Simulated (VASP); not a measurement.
# GeBi3 (Fm-3m) in VASP: relaxation of cell and atoms with PBE

Aim: the relaxation of cell and atoms of GeBi3 with PBE.

All numbers are computed with VASP 6.6.1; they aren't measurements. Logs are shortened: lines on timing, memory, paths and dates and some standing lists are left out, and cuts for length are marked.

### 1 The cell of the first run

It takes space group Fm-3m (No. 225, cubic). The conventional cell has a = 7.730 Å, b = 7.730 Å, c = 7.730 Å, α = 90.00°, β = 90.00°, γ = 90.00°. Ge (site symmetry m-3m) has 14 Bi at 3.35 to 3.87 Å within 4.4 Å. Within 4.4 Å of Bi (site symmetry m-3m) lie 8 Bi at 3.35 Å and 6 Ge at 3.87 Å. Bi (site symmetry -43m) has 4 Ge at 3.35 Å and 10 Bi at 3.35 to 3.87 Å within 4.4 Å.

### 2 Relaxation of cell and atoms, PBE

File INCAR:

```
SYSTEM = GeBi3
ALGO = Normal
EDIFF = 1E-7
EDIFFG = -0.03
ENCUT = 500
GGA = PE
GGA_COMPAT = .False.
IBRION = 2
ISIF = 3
ISMEAR = -1
LASPH = .True.
LCHARG = .False.
LREAL = .False.
LWAVE = .False.
NELM = 120
NELMIN = 4
NSW = 80
PREC = Accurate
SIGMA = 0.05
```

File KPOINTS:

```
k-points
0
Gamma
  6 6 6
  0 0 0
```

File POSCAR:

```
GeBi3
1.0
    0.0000000000      3.8650000000      3.8650000000
    3.8650000000      0.0000000000      3.8650000000
    3.8650000000      3.8650000000      0.0000000000
Ge Bi
1 3
Direct
    0.0000000000      0.0000000000      0.0000000000
    0.5000000000      0.5000000000      0.5000000000
    0.2500000000      0.2500000000      0.2500000000
    0.7500000000      0.7500000000      0.7500000000
```

Potentials or basis: VASP PAW PBE potentials, release 64 (Ge_d, Bi_d).

The run is started by

```console
$ cat potpaw_PBE.64/Ge_d/POTCAR potpaw_PBE.64/Bi_d/POTCAR > POTCAR
$ mpirun -np 1 vasp_std > vasp.out
```

OUTCAR:

```text
SYSTEM = GeBi3
   EDIFF = 1E-7
   EDIFFG = -0.03
   ENCUT = 500
   GGA = PE
   IBRION = 2
   ISIF = 3
   ISMEAR = -1
   LASPH = .True.
   LREAL = .False.
   NELM = 120
   NELMIN = 4
   NSW = 80
   PREC = Accurate

 ion  position               nearest neighbor table
   1  0.000  0.000  0.000-   4 3.35   4 3.35   4 3.35   3 3.35   4 3.35   3 3.35   3 3.35   3 3.35

   2  0.500  0.500  0.500-   3 3.35   3 3.35   3 3.35   3 3.35   4 3.35   4 3.35   4 3.35   4 3.35

   3  0.250  0.250  0.250-   1 3.35   1 3.35   1 3.35   1 3.35   2 3.35   2 3.35   2 3.35   2 3.35
                             4 3.87   4 3.87   4 3.87   4 3.87   4 3.87   4 3.87
   4  0.750  0.750  0.750-   2 3.35   2 3.35   2 3.35   1 3.35   2 3.35   1 3.35   1 3.35   1 3.35
                             3 3.87   3 3.87   3 3.87   3 3.87   3 3.87   3 3.87

  LATTYP: Found a face centered cubic cell.
 ALAT       =     7.7300000000

  Lattice vectors:

 A1 = (   0.0000000000,   3.8650000000,   3.8650000000)
 A2 = (   3.8650000000,   0.0000000000,   3.8650000000)
 A3 = (   3.8650000000,   3.8650000000,   0.0000000000)

Analysis of symmetry for initial positions (statically):
=====================================================================
 Subroutine PRICEL returns:
 Original cell was already a primitive cell.

 Routine SETGRP: Setting up the symmetry group for a
 face centered cubic supercell.

 Subroutine GETGRP returns: Found 48 space group operations
 (whereof 48 operations were pure point group operations)
 out of a pool of 48 trial point group operations.

The static configuration has the point symmetry O_h .

Analysis of symmetry for dynamics (positions and initial velocities):
=====================================================================
 Subroutine PRICEL returns:
 Original cell was already a primitive cell.

 Routine SETGRP: Setting up the symmetry group for a
 face centered cubic supercell.

 Subroutine GETGRP returns: Found 48 space group operations
 (whereof 48 operations were pure point group operations)
 out of a pool of 48 trial point group operations.

The dynamic configuration has the point symmetry O_h .

 Subroutine INISYM returns: Found 48 space group operations
 (whereof 48 operations are pure point group operations),
 and found     1 'primitive' translations

----------------------------------------------------------------------------------------

                                     Primitive cell

  volume of cell :     115.4725
[... 72 lines left out ...]
   NGX,Y,Z   is equivalent  to a cutoff of  12.17, 12.17, 12.17 a.u.
   NGXF,Y,Z  is equivalent  to a cutoff of  24.33, 24.33, 24.33 a.u.
 SYSTEM =  GeBi3
   PREC   = accura    normal or accurate (medium, high low for compatibility)
   ISTART =      0    job   : 0-new  1-cont  2-samecut
   ICHARG =      2    charge: 1-file 2-atom 10-const
   ISPIN  =      1    spin polarized calculation?
   LNONCOLLINEAR =      F non collinear calculations
   LSORBIT =      F    spin-orbit coupling
   LASPH  =      T    aspherical Exc in radial PAW
   ENCUT  =  500.0 eV  36.75 Ry    6.06 a.u.   9.97  9.97  9.97*2*pi/ulx,y,z
   NELM   =    120;   NELMIN=  4; NELMDL= -5     # of ELM steps
   EDIFF  = 0.1E-06   stopping-criterion for ELM
   LREAL  =      F    real-space projection
   EDIFFG = -.3E-01   stopping-criterion for IOM
   NSW    =     80    number of steps for IOM
   IBRION =      2    ionic relax: 0-MD 1-quasi-New 2-CG
   NFREE  =      1    steps in history (QN), initial steepest desc. (CG)
   ISIF   =      3    stress and relaxation
   ISYM   =      2    0-nonsym 1-usesym 2-fastsym
   POTIM  = 0.5000    time-step for ionic-motion
   TEBEG  =    0.0;   TEEND  =   0.0 temperature during run
   PSTRESS=    0.0 pullay stress
   NELECT =      59.0000    total number of electrons
   NUPDOWN=      -1.0000    fix difference up-down
   EMIN   =  10.00;   EMAX   =-10.00  energy-range for DOS
   EFERMI =   0.00;   METHOD = LEGACY
   ISMEAR =    -1;   SIGMA  =   0.05  broadening in eV -4-tet -1-fermi 0-gaus
   EFERMI_NEDOS =   21; number of points for ismear=-14 and -15
   IALGO  =     38    algorithm
   IMIX   =      4    mixing-type and parameters
     AMIX     =   0.40;   BMIX     =  1.00
     AMIX_MAG =   1.60;   BMIX_MAG =  1.00
  volume/ion in A,a.u.               =      28.87       194.81
  Fermi-wavevector in a.u.,A,eV,Ry     =   1.308778  2.473232 23.305419  1.712900
  Thomas-Fermi vector in A             =   2.439422
   LORBIT       =      0    0 simple, 1 ext, 2 COOP (PROOUT), +10 PAW based schemes
   GGA     = PE    functional components
   LHFCALC =     F    Hartree Fock is set to
   AEXX    =    0.0000 exact exchange contribution
   IVDW    =     0    specifies the selected vdW correction
   LEPSILON=     F    determine dielectric tensor
   LRPA    =     F    only Hartree local field effects (RPA)
 conjugate gradient relaxation of ions
 non-spin polarized calculation
  energy-cutoff  :      500.00
  volume of cell :      115.47
 maximum number of plane-waves:      2954
   NGX = 19   NGY = 19   NGZ = 19

--------------------------------------- Ionic step        1  -------------------------------------------

 number of electron      58.9999992 magnetization

 Free energy of the ion-electron system (eV)
  ---------------------------------------------------
  ext. energy  EPLUGINS =         0.00000000
  ---------------------------------------------------
  free energy    TOTEN  =       -15.05584191 eV

  energy without entropy =      -15.00965743  energy(sigma->0) =      -15.03274967

------------------------ aborting loop because EDIFF is reached ----------------------------------------

  FORCE on cell =-STRESS in cart. coord.  units (eV):
  Direction    XX          YY          ZZ          XY          YZ          ZX
  --------------------------------------------------------------------------------------
  -------------------------------------------------------------------------------------
  Total        0.7839469      0.7839469      0.7839469     -0.0000000      0.0000000      0.0000000
  in kB       10.8772409     10.8772409     10.8772409     -0.0000000      0.0000000      0.0000000
  external PRESSURE =      10.8772409 kB  Pullay stress =       0.0000000 kB
[... 63 lines left out ...]
--------------------------------------- Ionic step        3  -------------------------------------------

 number of electron      59.0000011 magnetization

 Free energy of the ion-electron system (eV)
  ---------------------------------------------------
  ext. energy  EPLUGINS =         0.00000000
  ---------------------------------------------------
  free energy    TOTEN  =       -15.06354392 eV

  energy without entropy =      -15.01765730  energy(sigma->0) =      -15.04060061

 E-fermi :   7.1535     XC(G=0): -10.2408

 val. band max:        7.1526073377   @ k =   0.1667   0.1667   0.0000
 cond. band min:       7.1833131096   @ k =   0.5000   0.3333   0.0000
 fundamental gap:      0.0307057719
 Fermi energy:         7.1535401177

 k-point     1 :       0.0000    0.0000    0.0000
  band No.  band energies     occupation
      1     -17.6511      2.00000
      2     -17.6511      2.00000
      3     -17.6511      2.00000
      4     -17.6486      2.00000
      5     -17.6486      2.00000
      6     -15.8437      2.00000
[... 628 lines left out ...]
  FREE ENERGIE OF THE ION-ELECTRON SYSTEM (eV)
  ---------------------------------------------------
  free  energy   TOTEN  =       -15.0635439155 eV

  energy  without entropy=      -15.0176573025  energy(sigma->0) =      -15.04060061

 reached required accuracy - stopping structural energy minimisation
```

CONTCAR:

```text
GeBi3
   1.00000000000000
    -0.0000000000000000    3.8905350207502694    3.8905350207502694
     3.8905350207502694   -0.0000000000000000    3.8905350207502694
     3.8905350207502694    3.8905350207502694    0.0000000000000000
  Ge              Bi
     1     3
Direct
     0.0000000000000000    0.0000000000000000    0.0000000000000000
     0.5000000000000000    0.5000000000000000    0.5000000000000000
     0.2500000000000000    0.2500000000000000    0.2500000000000000
     0.7500000000000000    0.7500000000000000    0.7500000000000000

  0.00000000E+00  0.00000000E+00  0.00000000E+00
  0.00000000E+00  0.00000000E+00  0.00000000E+00
  0.00000000E+00  0.00000000E+00  0.00000000E+00
  0.00000000E+00  0.00000000E+00  0.00000000E+00
```

It took 2.6 min on 1 thread of Intel Xeon 8259CL, shared host; peak memory 0.28 GiB.

What came out:

| Property | Result |
| --- | --- |
| Free energy | -15.0635 eV |
| Relaxed volume | 29.44 Å³/atom |
| Relaxed cell | a = 5.502 Å, b = 5.502 Å, c = 5.502 Å, α = 60.00°, β = 60.00°, γ = 60.00° |
| Space group after relaxing (to 0.1 Å) | Fm-3m (No. 225) |
| Energy gained by relaxing | 1.9 meV/atom |
| Ionic steps | 3 |
| Pressure after relaxing | 0.0 GPa |
| Band gap on the k mesh | zero (an odd number of electrons rules out a gap without spin polarisation) |

Step by step:
```csv
step,energy change (eV),largest force (eV/Å),pressure (GPa),volume (Å³)
1,0.0000,0.0000,1.09,115.47
2,-0.0063,0.0000,-0.44,118.78
3,-0.0077,0.0000,0.00,117.78
```

Final structure:
```cif
data_structure
_symmetry_space_group_name_H-M 'P 1'
_symmetry_Int_Tables_number 1
_cell_length_a 5.5020
_cell_length_b 5.5020
_cell_length_c 5.5020
_cell_angle_alpha 60.000
_cell_angle_beta 60.000
_cell_angle_gamma 60.000
_cell_volume 117.78
loop_
_atom_site_label
_atom_site_type_symbol
_atom_site_fract_x
_atom_site_fract_y
_atom_site_fract_z
_atom_site_occupancy
Ge1 Ge 0.00000 0.00000 0.00000 1
Bi1 Bi 0.50000 0.50000 0.50000 1
Bi2 Bi 0.25000 0.25000 0.25000 1
Bi3 Bi 0.75000 0.75000 0.75000 1
```

Levels at points of the mesh, in eV from the Fermi level:
```csv
k point,band 25,band 26,band 27,band 28,band 29,band 30,band 31,band 32,band 33,band 34
"(0.00, 0.00, 0.00)",-2.22,-2.22,-2.22,-2.04,-2.04,-2.04,-1.26,-1.26,-1.26,3.80
"(0.50, 0.00, 0.00)",-3.14,-3.14,-2.61,-2.61,-1.26,-0.99,2.10,2.10,2.23,2.23
"(0.50, 0.50, 0.00)",-4.84,-4.84,-0.39,-0.34,1.16,1.16,1.29,1.29,1.99,2.06
```

Caveat: spin-orbit coupling is left out, which moves the levels of the heavy elements.

The gap in the log of VASP goes by the Fermi energy; the results here count the filled bands.